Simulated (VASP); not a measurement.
# MgO (Fm-3m) in VASP: single point with PBEsol

Aim: the single point of MgO with PBEsol.

Program: VASP 6.6.1. These are calculated values, not measurements. Logs are shortened: lines on timing, memory, paths and dates and some standing lists are left out, and cuts for length are marked.

**What was measured.**

“Electronic structure of alkaline earth and post-transition metal oxides”, 2009, arxiv:0908.1581 quotes, for a bulk crystal of MgO: band gap 7.83 eV.

The runs below are set against these values where they give the same quantity.

**1. The cell of the first run**

It takes space group Fm-3m (No. 225, cubic). The conventional cell has a = 4.214 Å, b = 4.214 Å, c = 4.214 Å, α = 90.00°, β = 90.00°, γ = 90.00°. Within 2.8 Å of Mg (site symmetry m-3m) lie 6 O at 2.11 Å. Within 2.8 Å of O (site symmetry m-3m) lie 6 Mg at 2.11 Å.

**2. Single point, PBEsol**

Contents of INCAR:

```
PREC = Accurate ; ENCUT = 600
EDIFF = 1E-6 ; ISMEAR = 0
SIGMA = 0.02 ; LREAL = F
LASPH = T ; NELM = 120
ALGO = Normal ; ISIF = 2
LWAVE = F ; LCHARG = F
GGA = PS ; NBANDS = 11
GGA_COMPAT = F
```

Contents of KPOINTS:

```
Automatic mesh
0
Gamma
  14 14 14
```

Contents of POSCAR:

```
MgO
1.0
    0.0000000000      2.1070840251      2.1070840251
    2.1070840251      0.0000000000      2.1070840251
    2.1070840251      2.1070840251      0.0000000000
Mg O
1 1
Direct
    0.0000000000      0.0000000000      0.0000000000
    0.5000000000      0.5000000000      0.5000000000
```

Potentials or basis: VASP PAW PBE potentials, release 64 (Mg, O).

Launch:

```
$ cat potpaw_PBE.64/Mg/POTCAR potpaw_PBE.64/O/POTCAR > POTCAR
$ mpirun -np 1 vasp_std > vasp.out
```

OUTCAR:

```text
PREC = Accurate
   ENCUT = 600
   EDIFF = 1E-6
   ISMEAR = 0
   LREAL = F
   LASPH = T
   NELM = 120
   ISIF = 2
   GGA = PS

 ion  position               nearest neighbor table
   1  0.000  0.000  0.000-   2 2.11   2 2.11   2 2.11   2 2.11   2 2.11   2 2.11
   2  0.500  0.500  0.500-   1 2.11   1 2.11   1 2.11   1 2.11   1 2.11   1 2.11

  LATTYP: Found a face centered cubic cell.
 ALAT       =     4.2141680502

  Lattice vectors:

 A1 = (   0.0000000000,   2.1070840251,   2.1070840251)
 A2 = (   2.1070840251,   0.0000000000,   2.1070840251)
 A3 = (   2.1070840251,   2.1070840251,   0.0000000000)

Analysis of symmetry for initial positions (statically):
=====================================================================
 Subroutine PRICEL returns:
 Original cell was already a primitive cell.

 Routine SETGRP: Setting up the symmetry group for a
 face centered cubic supercell.

 Subroutine GETGRP returns: Found 48 space group operations
 (whereof 48 operations were pure point group operations)
 out of a pool of 48 trial point group operations.

The static configuration has the point symmetry O_h .

Analysis of symmetry for dynamics (positions and initial velocities):
=====================================================================
 Subroutine PRICEL returns:
 Original cell was already a primitive cell.

 Routine SETGRP: Setting up the symmetry group for a
 face centered cubic supercell.

 Subroutine GETGRP returns: Found 48 space group operations
 (whereof 48 operations were pure point group operations)
 out of a pool of 48 trial point group operations.

The dynamic configuration has the point symmetry O_h .

 Subroutine INISYM returns: Found 48 space group operations
 (whereof 48 operations are pure point group operations),
 and found     1 'primitive' translations

----------------------------------------------------------------------------------------

                                     Primitive cell

  volume of cell :      18.7101

  direct lattice vectors                    reciprocal lattice vectors
     0.000000000  2.107084025  2.107084025    -0.237294761  0.237294761  0.237294761
     2.107084025  0.000000000  2.107084025     0.237294761 -0.237294761  0.237294761
     2.107084025  2.107084025  0.000000000     0.237294761  0.237294761 -0.237294761

  length of vectors
     2.979866805  2.979866805  2.979866805     0.411006582  0.411006582  0.411006582

  position of ions in fractional coordinates (direct lattice)
     0.000000000  0.000000000  0.000000000
     0.500000000  0.500000000  0.500000000

  ion indices of the primitive-cell ions
   primitive index   ion index
                 1           1
                 2           2

----------------------------------------------------------------------------------------

 KPOINTS: Automatic mesh

Automatic generation of k-mesh.
 Grid dimensions read from file:
 generate k-points for:   14   14   14

 Generating k-lattice:

  Cartesian coordinates                     Fractional coordinates (reciprocal lattice)
    -0.016949626  0.016949626  0.016949626     0.071428571  0.000000000  0.000000000
     0.016949626 -0.016949626  0.016949626     0.000000000  0.071428571  0.000000000
     0.016949626  0.016949626 -0.016949626     0.000000000  0.000000000  0.071428571

  Length of vectors
     0.029357613  0.029357613  0.029357613

  Shift w.r.t. Gamma in fractional coordinates (k-lattice)
     0.000000000  0.000000000  0.000000000

 Subroutine IBZKPT returns following result:
 ===========================================

 Found    104 irreducible k-points:

 Following reciprocal coordinates:
            Coordinates               Weight
  0.000000  0.000000  0.000000      1.000000
  0.071429  0.000000  0.000000      8.000000
  0.142857  0.000000  0.000000      8.000000
  0.214286  0.000000  0.000000      8.000000
  0.285714  0.000000  0.000000      8.000000
  0.357143  0.000000  0.000000      8.000000
[... 16 lines left out ...]
  0.214286  0.142857  0.000000     24.000000
  0.285714  0.142857  0.000000     24.000000
 [... further k-points ...]
   k-points           NKPTS =    104   k-points in BZ     NKDIM =    104   number of bands    NBANDS=     11
   number of dos      NEDOS =    301   number of ions     NIONS =      2
   total plane-waves  NPLWV =  13824
   dimension x,y,z NGX =    24 NGY =   24 NGZ =   24
   dimension x,y,z NGXF=    48 NGYF=   48 NGZF=   48
   ions per type =               1   1
   NGX,Y,Z   is equivalent  to a cutoff of  13.39, 13.39, 13.39 a.u.
   NGXF,Y,Z  is equivalent  to a cutoff of  26.78, 26.78, 26.78 a.u.
 SYSTEM =  unknown system
   PREC   = accura    normal or accurate (medium, high low for compatibility)
   ISTART =      0    job   : 0-new  1-cont  2-samecut
   ICHARG =      2    charge: 1-file 2-atom 10-const
   ISPIN  =      1    spin polarized calculation?
   LNONCOLLINEAR =      F non collinear calculations
   LSORBIT =      F    spin-orbit coupling
   LASPH  =      T    aspherical Exc in radial PAW
   ENCUT  =  600.0 eV  44.10 Ry    6.64 a.u.   5.95  5.95  5.95*2*pi/ulx,y,z
   NELM   =    120;   NELMIN=  2; NELMDL= -5     # of ELM steps
   EDIFF  = 0.1E-05   stopping-criterion for ELM
   LREAL  =      F    real-space projection
   EDIFFG = 0.1E-04   stopping-criterion for IOM
   NSW    =      0    number of steps for IOM
   IBRION =     -1    ionic relax: 0-MD 1-quasi-New 2-CG
   NFREE  =      0    steps in history (QN), initial steepest desc. (CG)
   ISIF   =      2    stress and relaxation
   ISYM   =      2    0-nonsym 1-usesym 2-fastsym
   POTIM  = 0.5000    time-step for ionic-motion
   TEBEG  =    0.0;   TEEND  =   0.0 temperature during run
   PSTRESS=    0.0 pullay stress
   NELECT =       8.0000    total number of electrons
   NUPDOWN=      -1.0000    fix difference up-down
   EMIN   =  10.00;   EMAX   =-10.00  energy-range for DOS
   EFERMI =   0.00;   METHOD = LEGACY
   ISMEAR =     0;   SIGMA  =   0.02  broadening in eV -4-tet -1-fermi 0-gaus
   EFERMI_NEDOS =   21; number of points for ismear=-14 and -15
   IALGO  =     38    algorithm
   IMIX   =      4    mixing-type and parameters
     AMIX     =   0.40;   BMIX     =  1.00
     AMIX_MAG =   1.60;   BMIX_MAG =  1.00
  volume/ion in A,a.u.               =       9.36        63.13
  Fermi-wavevector in a.u.,A,eV,Ry     =   1.233331  2.330658 20.695894  1.521105
  Thomas-Fermi vector in A             =   2.368066
   LORBIT       =      0    0 simple, 1 ext, 2 COOP (PROOUT), +10 PAW based schemes
   GGA     = PS    functional components
   LHFCALC =     F    Hartree Fock is set to
   AEXX    =    0.0000 exact exchange contribution
   IVDW    =     0    specifies the selected vdW correction
   LEPSILON=     F    determine dielectric tensor
   LRPA    =     F    only Hartree local field effects (RPA)
 non-spin polarized calculation
 Gauss-broadening in eV      SIGMA  =   0.02
  energy-cutoff  :      600.00
  volume of cell :       18.71
 maximum number of plane-waves:       637
   NGX = 11   NGY = 11   NGZ = 11

 number of electron       8.0000005 magnetization

 Free energy of the ion-electron system (eV)
  ---------------------------------------------------
  ext. energy  EPLUGINS =         0.00000000
  ---------------------------------------------------
  free energy    TOTEN  =       -12.51542073 eV

  energy without entropy =      -12.51542073  energy(sigma->0) =      -12.51542073

 E-fermi :   3.2022     XC(G=0): -11.3027

 val. band max:        3.0542571145   @ k =   0.0000   0.0000   0.0000
 cond. band min:       7.6753676688   @ k =   0.0000   0.0000   0.0000
 fundamental gap:      4.6211105543
 Fermi energy:         3.2022425423

 k-point     1 :       0.0000    0.0000    0.0000
  band No.  band energies     occupation
      1     -14.1430      2.00000
      2       3.0543      2.00000
      3       3.0543      2.00000
      4       3.0543      2.00000
      5       7.6754      0.00000
      6      18.6801      0.00000
      7      18.6801      0.00000
      8      18.6801      0.00000
      9      22.5182      0.00000
     10      24.4005      0.00000
     11      24.4005      0.00000

 k-point     2 :       0.0714    0.0000    0.0000
  band No.  band energies     occupation
      1     -14.0877      2.00000
      2       2.6924      2.00000
      3       3.0186      2.00000
      4       3.0186      2.00000
      5       8.0236      0.00000
      6      17.9155      0.00000
      7      18.8074      0.00000
      8      18.8074      0.00000
      9      23.5283      0.00000
     10      23.9604      0.00000
     11      23.9604      0.00000

 k-point     3 :       0.1429    0.0000    0.0000
  band No.  band energies     occupation
      1     -13.9286      2.00000
      2       1.8494      2.00000
      3       2.9204      2.00000
      4       2.9204      2.00000
      5       8.8119      0.00000
      6      16.6972      0.00000
      7      19.1325      0.00000
      8      19.1325      0.00000
      9      23.2818      0.00000
     10      23.2818      0.00000
     11      24.9778      0.00000

 k-point     4 :       0.2143    0.0000    0.0000
  band No.  band energies     occupation
      1     -13.6867      2.00000
      2       0.8537      2.00000
      3       2.7830      2.00000
      4       2.7830      2.00000
      5       9.6646      0.00000
      6      15.7579      0.00000
      7      19.4630      0.00000
      8      19.4630      0.00000
      9      22.9599      0.00000
     10      22.9599      0.00000
     11      25.0972      0.00000
[... 239 lines left out ...]
 k-point    22 :       0.1429    0.1429    0.0000
  band No.  band energies     occupation
      1     -13.8611      2.00000
      2       1.7655      2.00000
      3       2.7544      2.00000
      4       2.7544      2.00000
      5       9.1867      0.00000
      6      16.0802      0.00000
      7      19.3463      0.00000
      8      19.3463      0.00000
      9      21.2449      0.00000
     10      25.0275      0.00000
     11      26.4943      0.00000

 k-point    23 :       0.2143    0.1429    0.0000
  band No.  band energies     occupation
      1     -13.6859      2.00000
      2       1.1381      2.00000
      3       2.6091      2.00000
      4       2.6092      2.00000
      5       9.8886      0.00000
      6      15.3116      0.00000
      7      19.4755      0.00000
      8      19.6651      0.00000
      9      20.5810      0.00000
     10      25.0798      0.00000
     11      27.4158      0.00000

 k-point    24 :       0.2857    0.1429    0.0000
  band No.  band energies     occupation
      1     -13.4453      2.00000
      2       0.3778      2.00000
      3       2.4093      2.00000
      4       2.4620      2.00000
      5      10.6560      0.00000
      6      14.7698      0.00000
      7      18.8910      0.00000
      8      19.8975      0.00000
      9      20.9853      0.00000
     10      25.1272      0.00000
     11      27.2541      0.00000

 [... further k-points ...]

------------------------ aborting loop because EDIFF is reached ----------------------------------------

  FORCE on cell =-STRESS in cart. coord.  units (eV):
  Direction    XX          YY          ZZ          XY          YZ          ZX
  --------------------------------------------------------------------------------------
  -------------------------------------------------------------------------------------
  Total       -0.0850349     -0.0850349     -0.0850349      0.0000000      0.0000000      0.0000000
  in kB       -7.2816890     -7.2816890     -7.2816890      0.0000000      0.0000000      0.0000000
  external PRESSURE =      -7.2816890 kB  Pullay stress =       0.0000000 kB

 VOLUME and BASIS-vectors are now :
 -----------------------------------------------------------------------------
  energy-cutoff  :      600.00
  volume of cell :       18.71
      direct lattice vectors                 reciprocal lattice vectors
     0.000000000  2.107084025  2.107084025    -0.237294761  0.237294761  0.237294761
     2.107084025  0.000000000  2.107084025     0.237294761 -0.237294761  0.237294761
     2.107084025  2.107084025  0.000000000     0.237294761  0.237294761 -0.237294761

 POSITION                                       TOTAL-FORCE (eV/Angst)
 -----------------------------------------------------------------------------------
      0.00000      0.00000      0.00000        -0.000000     -0.000000      0.000000
      2.10708      2.10708      2.10708         0.000000      0.000000      0.000000
 -----------------------------------------------------------------------------------
    total drift:                               -0.000000     -0.000000      0.000000

  FREE ENERGIE OF THE ION-ELECTRON SYSTEM (eV)
  ---------------------------------------------------
  free  energy   TOTEN  =       -12.5154207329 eV

  energy  without entropy=      -12.5154207329  energy(sigma->0) =      -12.51542073
```

It took 12 s on 1 thread of Intel Xeon 8481C, shared host; peak memory 0.16 GiB.

Results:

```
Free energy            : -12.5154 eV
Pressure               : -0.7 GPa
Band gap on the k mesh : 4.62 eV
```

Levels at points of the mesh, in eV from the valence-band top:
```
           k point  band 1  band 2  band 3  band 4  band 5  band 6  band 7  band 8
(0.00, 0.00, 0.00)  -17.20    0.00    0.00    0.00    4.62   15.63   15.63   15.63
(0.50, 0.00, 0.00)  -15.89   -4.67   -0.66   -0.66    7.74   12.49   16.16   16.16
(0.50, 0.50, 0.00)  -15.62   -4.14   -1.36   -1.36    8.92    9.86   12.96   18.82
```

Caveat: the PAW data sets were made with another functional, which shifts forces and pressure a little.

**3. Against experiment**

Step 2. A measured gap of MgO is 7.83 eV (quoted in “Electronic structure of alkaline earth and post-transition metal oxides”, 2009, arxiv:0908.1581); the calculated 4.62 eV misses it by -3.21 eV. The value is that of PBEsol on a finite k mesh, which can miss the band edges, without temperature or zero-point motion. Semilocal functionals fall short of measured gaps as a rule.
